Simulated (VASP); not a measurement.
A run of VASP 6.6.1 is set up as follows.

The input INCAR:

```
SYSTEM = ScAl3
ALGO = Fast
EDIFF = 1E-7
ENCUT = 520
GGA = PE
ISIF = 2
ISMEAR = 0
LASPH = .TRUE.
LCHARG = .TRUE.
LELF = .TRUE.
LREAL = .FALSE.
LVHAR = .TRUE.
LWAVE = .FALSE.
NBANDS = 18
NELM = 80
PREC = Accurate
SIGMA = 0.15
```

KPOINTS

```
k-points
0
G
  12 12 12
  0 0 0
```

Contents of POSCAR:

```
ScAl3
1.0
    4.1258572498      0.0000000000      0.0000000000
    0.0000000000      4.0848039438      0.0000000000
    0.0000000000      0.0000000000      4.1053305968
Sc Al
1 3
Direct
    0.0000000000      0.0000000000      0.0000000000
    0.5000000000      0.0000000000      0.5000000000
    0.0000000000      0.5000000000      0.5000000000
    0.5000000000      0.5000000000      0.0000000000
```

Potentials or basis: VASP PAW PBE potentials, release 64 (Sc_sv, Al).

The run is started by

```sh
$ cat potpaw_PBE.64/Sc_sv/POTCAR potpaw_PBE.64/Al/POTCAR > POTCAR
$ mpirun -np 1 vasp_std > vasp.out
```

Estimate the band gap on the k mesh.

zero (bands 10 and 11 overlap by 3.83 eV).

What does it give for the pressure?

0.1 GPa.

Stress tensor (GPa, compression positive):
```
-0.63  0.00  0.00
 0.00  0.78  0.00
 0.00  0.00  0.08
```

Caveat: the cell differs from its parent crystal (strain +0.0050 x Voigt [1, -1, 0, 0, 0, 0]).

The PBE single point behind this (4 atoms in its input) took 7.8 min (wall time) on one MPI rank of Intel Xeon Platinum 8259CL (Skylake/Cascade Lake). The host was shared with other jobs, which can slow a run.
